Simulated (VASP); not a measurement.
# HfSi3O2: single point with PBE

HfSi3O2:

```
Hf Si O
1.0
     2.44125    1.40946    4.54214
    -2.44125    1.40946    4.54214
     0.00000   -2.81891    4.54214
Hf Si O
1 3 2
Direct
  0.50000 0.50000 0.50000
  0.00000 0.50000 0.50000
  0.50000 0.00000 0.50000
  0.50000 0.50000 0.00000
  0.77572 0.77572 0.77572
  0.22428 0.22428 0.22428
```

The cell was generated, and may not be a known phase.

```
Program             : VASP 6.6.1
Task                : single point
Functional          : PBE
Potentials or basis : VASP PAW PBE potentials, release 64 (Hf_pv, Si, O)
Cutoff              : 600 eV
k mesh              : 4 × 4 × 4
Occupations         : gaussian, width 0.2 eV
Spin                : no spin polarisation
```

- Pressure: 0.0 GPa
- Largest force: 0.050 eV/Å
- Band gap on the k mesh: zero (bands 17 and 18 overlap by 1.29 eV)

Forces in eV/Å, atoms in the order of the input:
```
Hf   0.000  0.000  0.000
Si   0.000  0.000  0.000
Si   0.000  0.000  0.000
Si   0.000  0.000  0.000
O    0.000  0.000  0.050
O    0.000  0.000 -0.050
```

Stress tensor (GPa, compression positive):
```
-0.24  0.00  0.00
 0.00 -0.24  0.00
 0.00  0.00  0.53
```

Levels at points of the mesh, in eV from the Fermi level:
| k point | band 15 | band 16 | band 17 | band 18 | band 19 | band 20 |
| --- | --- | --- | --- | --- | --- | --- |
| (0.00, 0.00, 0.00) | -2.57 | -2.35 | -2.35 | 0.31 | 1.84 | 1.84 |
| (0.50, 0.00, 0.00) | -2.32 | -2.28 | 0.61 | 0.74 | 0.77 | 1.78 |
| (0.50, 0.50, 0.00) | -1.78 | -1.50 | -0.68 | 0.07 | 1.39 | 1.76 |
| (0.50, 0.50, 0.50) | -3.23 | -0.91 | -0.91 | -0.68 | 1.59 | 1.59 |

Wall time 49 s on 1 thread of Intel Xeon 8481C, on a shared host, peak memory 0.34 GiB.

Caveat: the k points lie up to 0.39 Å⁻¹ apart, too coarse for converged energies and pressures of a metal; spin-orbit coupling is left out, which moves the levels of the heavy elements.
